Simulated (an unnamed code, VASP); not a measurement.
# Two plane-wave programs on Mg3CO3

The input INCAR:

```
ALGO = Normal
DIPOL = 0.5 0.5 0.336
EDIFF = 1E-6
ENCUT = 520
GGA = PE
IDIPOL = 3
ISIF = 2
ISMEAR = 0
ISPIN = 2
LASPH = T
LCHARG = F
LDIPOL = T
LORBIT = 11
LREAL = F
LWAVE = F
MAGMOM = 0 0 0 0 0 0 2
NBANDS = 27
NELM = 150
PREC = Accurate
SIGMA = 0.05
```

KPOINTS

```
k-points
0
Gamma
  9 9 1
```

Contents of POSCAR:

```
Mg3CO3
1.0
    3.0085896345      0.0000000000      0.0000000000
   -1.5042948172      2.6055150530      0.0000000000
    0.0000000000      0.0000000000     23.0789991983
O Mg C
3 3 1
Direct
    0.3333333333      0.6666666667      0.1733177408
    0.0000000000      0.0000000000      0.2797566348
    0.6666666667      0.3333333333      0.3878522578
    0.6666666667      0.3333333333      0.2265371878
    0.3333333333      0.6666666667      0.3281901435
    0.0000000000      0.0000000000      0.4367173425
    0.3333333333     -0.3333333333      0.5220763299
```

Input for the unnamed code:

```yaml
crystal:
  lattice:
    - [3.0085896345, 0.0, 0.0]
    - [-1.5042948172, 2.605515053, 0.0]
    - [0.0, 0.0, 23.0789991983]
  atoms:
    - { symbol: O, position: [0.3333333333, 0.6666666667, 0.1733177408] }
    - { symbol: Mg, position: [0.6666666667, 0.3333333333, 0.2265371878] }
    - { symbol: O, position: [0.0, 0.0, 0.2797566348] }
    - { symbol: Mg, position: [0.3333333333, 0.6666666667, 0.3281901435] }
    - { symbol: O, position: [0.6666666667, 0.3333333333, 0.3878522578] }
    - { symbol: Mg, position: [0.0, 0.0, 0.4367173425] }
    - { symbol: C, position: [0.3333333333, -0.3333333333, 0.5220763299], spin: 2.0 }
basis:
  ecutwfc: 420
kpoints:
  mp_grid: { grid: [9, 9, 1] }
hamiltonian:
  xc: pbe
  pseudopotentials: { kind: paw, paw: { folder: soft_1 } }
scf:
  occupations: { method: gaussian, width: 0.05 }
output:
  forces: true
  eigenvalues: true
  populations: true
  write_density: true
  write_potential: true
  elf: true
  volumetric_format: npy
magnetization:
  spin_polarized: true
efield:
  axis: 3
  dipole_correction: true
  ramp_width: 0.04
```

Alike in both runs: task single point; functional PBE; k mesh 9 × 9 × 1; occupations gaussian, width 0.05 eV; collinear spin.

|  | VASP | unnamed code |
| --- | --- | --- |
| version | VASP 6.6.1 | unnamed code |
| potentials or method | VASP PAW PBE potentials, release 64 (O, Mg, C) | scalar-relativistic, plane waves, PAW |
| plane-wave cutoff (eV) | 520 | 420 |
| valence electrons in the cell | 28 | 52 |

```csv
,VASP,unnamed code,unnamed code less VASP
gap on the k mesh at the Fermi level (eV),none,none,-
rms of the force components (eV/Å),0.772,0.735,-0.0367
net moment per atom (μB),0.15,0.27,+0.122
size of the moment on the site where the two differ most (μB),0.00,0.79,+0.787
```

The net moments are unlike, so the other rows may belong to different states. Site moments also hang on the region over which each program counts them. A gap of «none» marks a metal or a gap that the smearing closes. VASP's potentials hold 28 valence electrons a cell and the unnamed code's 52, so a difference there can come from the potentials and not from the codes. The unnamed code's warnings: xc potential rough in thin density.

Cost of the runs:

- unnamed code: 6.6 s of wall time on 2 threads of an AMD EPYC 9R45 (Zen 5), started by `dft run input.yaml --threads 2 --pin off --max-ram 6144MiB --backend cpu --events-out ev --progress --plain --runs-dir out`.

Each run was timed once on a shared host, so it is rough. A time includes anything else that the run computed. The unnamed code was a development build. These times show the scale of the cost.
